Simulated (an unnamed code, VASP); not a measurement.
## Two plane-wave programs on Ni

```xyz
2
Lattice="0.0000 1.7593 -1.7593 0.0000 1.7593 1.7593 3.5186 0.0000 0.0000" Properties=species:S:1:pos:R:3 pbc="T T T"
Ni    0.0000    0.0000    0.0000
Ni    1.7593    1.7593    0.0000
```

Alike in both runs: task single point; functional PBE; k mesh 14 × 14 × 10; occupations gaussian, width 0.05 eV; collinear spin.

|  | VASP | unnamed code |
| --- | --- | --- |
| version | VASP 6.6.1 | unnamed code |
| potentials or method | VASP PAW PBE potentials, release 64 (Ni) | scalar-relativistic, plane waves, PAW |
| plane-wave cutoff (eV) | 520 | 420 |
| valence electrons in the cell | 20 | 36 |

The unnamed code gave:

* gap on the k mesh at the Fermi level (eV): none
* pressure (GPa): -1.0
* traceless stress, the component that is largest in VASP (GPa): -0.42
* net moment per atom (μB): 0.00
* size of the moment on the site where the two differ most (μB): 0.20

**Question.** Which values does VASP return?

**Answer.** gap on the k mesh at the Fermi level (eV): none; pressure (GPa): -1.0; traceless stress, the component that is largest in VASP (GPa): -0.40; net moment per atom (μB): 0.00; size of the moment on the site where the two differ most (μB): 0.20.

Site moments also hang on the region over which each program counts them. A gap of «none» marks a metal or a gap that the smearing closes. With one functional, cell and mesh, what is left measures potentials, basis and numerics. VASP's potentials hold 20 valence electrons a cell and the unnamed code's 36, so a difference there can come from the potentials and not from the codes.

How long it took:

- unnamed code: 6.2 s of wall time on 1 thread of an Intel Xeon 6975P-C (Granite Rapids), started by `dft run input.yaml --threads 1 --pin off --max-ram 2560MiB --backend cpu --events-out ev --progress --plain --runs-dir out`.

Each time is that of a single run on a shared host, so it is rough. A run may also have computed things that aren't shown. The unnamed code was a development build. These times show the scale of the cost.
